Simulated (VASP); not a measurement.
Write the native input for VASP 6.6.1 that does the following.

- Task: single point
- Functional: PBEsol
- Dispersion: D4
- Potentials or basis: VASP PAW PBE potentials, release 64 (Mg, S)
- Cutoff: 600 eV
- k mesh: 4 × 4 × 2
- Occupations: gaussian, width 0.01 eV
- Spin: no spin polarisation
- Dipole correction: no
- Further INCAR settings: ALGO = Normal; EDIFF = 1e-06; NBANDS = 16

The structure of MgS lies in POSCAR:

```
MgS
1.0
    4.0346220000      0.0000000000      0.0000000000
   -2.0173110000      3.4940850000      0.0000000000
    0.0000000000      0.0000000000      6.4322940000
Mg S
2 2
Direct
    0.6615839519      0.3288963315      0.4961958391
    0.3393080705      0.6641573079      0.9969331443
    0.3337795445      0.6756165726      0.3773274333
    0.6655442112      0.3296495310      0.8799332337
```

One way to write it, as run:

INCAR

```
SYSTEM = MgS
PREC     = Accurate       ! precision mode
ENCUT    = 600            ! plane-wave cutoff, eV
EDIFF    = 1E-6           ! SCF threshold, eV
ISMEAR   = 0              ! smearing method
SIGMA    = 0.01           ! smearing width, eV
LREAL    = .False.        ! projectors in reciprocal space
LASPH    = .True.         ! aspherical terms in the spheres
NELM     = 120            ! most SCF steps
ALGO     = Normal         ! electronic algorithm
ISIF     = 2              ! what is computed and relaxed
LWAVE    = .False.        ! write WAVECAR
LCHARG   = .True.         ! write CHGCAR
GGA      = PS             ! functional
IVDW     = 13             ! dispersion correction
LELF     = .True.         ! ELF
LVHAR    = .True.       
NBANDS   = 16             ! bands
GGA_COMPAT= .False.
```

KPOINTS

```
Automatic mesh
0
Gamma
  4 4 2
  0 0 0
```

Potentials or basis: VASP PAW PBE potentials, release 64 (Mg, S).

Command:

```console
$ cat potpaw_PBE.64/Mg/POTCAR potpaw_PBE.64/S/POTCAR > POTCAR
$ mpirun -np 1 vasp_std > vasp.out
```

It gave:

* Pressure: -1.2 GPa
* Largest force: 0.302 eV/Å
* Band gap on the k mesh: 3.28 eV
* Dispersion energy per atom: -0.132 eV

Caveat: the k points lie up to 0.49 Å⁻¹ apart; the PAW data sets were made with another functional, which shifts forces and pressure a little.

It took 39 s on 1 thread of Intel Xeon 8481C, with other jobs on the host, peak memory 0.24 GiB.
